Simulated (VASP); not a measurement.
Input of a VASP 6.6.1 run:

File INCAR:

```
PREC = Accurate
ENCUT = 700
EDIFF = 1E-6
ISMEAR = 0
SIGMA = 0.1
LREAL = False
LASPH = True
NELM = 120
ALGO = Normal
ISIF = 2
LWAVE = False
LCHARG = False
GGA = PE
NBANDS = 22
GGA_COMPAT = False
```

Contents of KPOINTS:

```
Automatic mesh
0
Gamma
  16 16 16
```

File POSCAR:

```
FeC3
1.0
    3.0803763141      0.0000000000      0.0000000000
    0.0000000000      3.0803763141      0.0000000000
    0.0000000000      0.0000000000      3.0803763141
Fe C
1 3
Direct
    0.0000000000      0.0000000000      0.0000000000
    0.0000000000      0.5000000000      0.5000000000
    0.5000000000      0.0000000000      0.5000000000
    0.5000000000      0.5000000000      0.0000000000
```

Potentials or basis: VASP PAW PBE potentials, release 64 (Fe_sv, C).

Command:

```sh
$ cat potpaw_PBE.64/Fe_sv/POTCAR potpaw_PBE.64/C/POTCAR > POTCAR
$ mpirun -np 1 vasp_std > vasp.out
```

Q: Predict the band gap on the k mesh.

A: Zero (bands 14 and 15 overlap by 1.01 eV).

Q: What does it give for the pressure?

A: -0.7 GPa.

Caveat: the run has no spin polarisation. Spin polarisation is off, so any magnetic state and its effect on volume and gap are missing.

Run time: the PBE single point behind this (4 atoms in its input) took 3.4 min on one MPI rank of AMD EPYC 7R32 (Zen 2). The host was shared, so the time is rough.
